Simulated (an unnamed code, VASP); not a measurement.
**AgCl: VASP beside the unnamed code**

```xyz
2
Lattice="0.0000 2.7357 2.7357 2.7357 0.0000 2.7357 2.7357 2.7357 0.0000" Properties=species:S:1:pos:R:3 pbc="T T T"
Ag    2.7357    2.7357    2.7357
Cl    0.0000    0.0000    0.0000
```

Change from the starting cell: functional r2scan, volume scaled by 0.96, PAW files.

Alike in both runs: task electric field gradients; functional r2SCAN; k mesh 9 × 9 × 9; occupations fermi-dirac, width 0.01 eV; no spin polarisation.

|  | VASP | unnamed code |
| --- | --- | --- |
| version | VASP 6.6.1 | unnamed code |
| potentials or method | VASP PAW PBE potentials, release 64 (Ag, Cl) | PAW with the unnamed code's default frozen-core files, scalar-relativistic |
| plane-wave cutoff (eV) | 520 | 500 |
| valence electrons in the cell | 18 | 26 |

|  | VASP | unnamed code | unnamed code less VASP |
| --- | --- | --- | --- |
| gap on the k mesh at the Fermi level (eV) | 1.48 | 1.53 | +0.053 |
| pressure (GPa) | 2.2 | 2.2 | +0.07 |

VASP's potentials were made for PBE, not for r2SCAN. With one functional, cell and mesh, what is left measures potentials, basis and numerics. VASP's potentials hold 18 valence electrons a cell and the unnamed code's 26, so a difference there can come from the potentials and not from the codes.

How long it took:

- unnamed code: 4 s of wall time on 1 thread (processor not recorded), started by `dft run input.yaml --threads 1 --pin off --max-ram 2048MiB --backend cpu --events-out ev --progress --plain --runs-dir out`.

Each run was timed once on a host shared with other jobs, which can slow it. A time includes anything else that the run computed. The unnamed code was a development build. These times show the scale of the cost.
